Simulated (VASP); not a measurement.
**TiCo: single point with PBEsol**

The system is TiCo.

```
CELL_PARAMETERS angstrom
2.94000 0.00000 0.00000
0.00000 2.94000 0.00000
0.00000 0.00000 2.94000
ATOMIC_POSITIONS crystal
Co 0.00000 0.00000 0.00000
Ti 0.50000 0.50000 0.50000
```

```json
{
 "Program": "VASP 6.6.1",
 "Task": "single point",
 "Functional": "PBEsol",
 "Potentials or basis": "VASP PAW PBE potentials, release 64 (Co, Ti_sv)",
 "Cutoff": "600 eV",
 "k mesh": "6 × 6 × 6",
 "Occupations": "gaussian, width 0.1 eV",
 "Spin": "no spin polarisation",
 "Dipole correction": "no",
 "Further INCAR settings": "ALGO = Normal; EDIFF = 1e-06; NBANDS = 18"
}
```

```yaml
Pressure: -1.5 GPa
Band_gap_on_the_k_mesh: zero (an odd number of electrons rules out a gap without spin polarisation)
```

Levels at points of the mesh, in eV from the Fermi level:
```tsv
k point	band 8	band 9	band 10	band 11	band 12	band 13
(0.00, 0.00, 0.00)	-1.43	-1.43	-1.43	0.89	0.89	2.95
(0.50, 0.00, 0.00)	-1.51	-1.51	-0.98	-0.80	0.24	0.73
(0.50, 0.50, 0.00)	-2.45	-0.53	-0.06	0.82	0.82	1.36
(0.50, 0.50, 0.50)	-2.15	-2.15	-2.15	-0.50	-0.50	3.38
```

Wall time 16 s on 1 thread of Intel(R) Xeon(R) Processor (Emerald Rapids), on a shared host, peak memory 0.14 GiB.

Caveat: the PAW data sets were made with another functional, which shifts forces and pressure a little; the run has no spin polarisation. Spin polarisation is off, so any magnetic state and its effect on volume and gap are missing.
